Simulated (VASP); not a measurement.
Si16Ge (a cell with a defect), 17 atoms in the cell. The cell holds a defect, 17 atoms: a = 7.679 Å, b = 7.679 Å, c = 7.679 Å, α = 60.00°, β = 60.00°, γ = 60.00°. 

| Item | Value |
| --- | --- |
| Program | VASP 6.6.1 |
| Task | molecular dynamics |
| Functional | PBE |
| Potentials or basis | VASP PAW PBE potentials, release 64 (Si, Ge_d) |
| Cutoff | 520 eV |
| k mesh | 2 × 2 × 2 |
| Occupations | fermi-dirac, width 0.02 eV |
| Spin | no spin polarisation |
| Dipole correction | no |
| Further INCAR settings | LREAL = Auto; ALGO = Normal; EDIFF = 1e-05; ISYM = 0; IBRION = 0; POTIM = 2.0; NSW = 40 |

Potentials or basis: VASP PAW PBE potentials, release 64 (Si, Ge_d).

Run with:

```sh
$ cat potpaw_PBE.64/Si/POTCAR potpaw_PBE.64/Ge_d/POTCAR > POTCAR
$ mpirun -np 1 vasp_std > vasp.out
```

Hardware: 1 thread of Intel(R) Xeon(R) 6975P-C (Granite Rapids), with other jobs on the host.

Problem. Estimate the wall time of this run.

Solution. It took 34 min on 1 thread of Intel(R) Xeon(R) 6975P-C (Granite Rapids), on a shared host, peak memory 0.67 GiB. Counts: scf iterations 172, k points 8, ion steps 40.
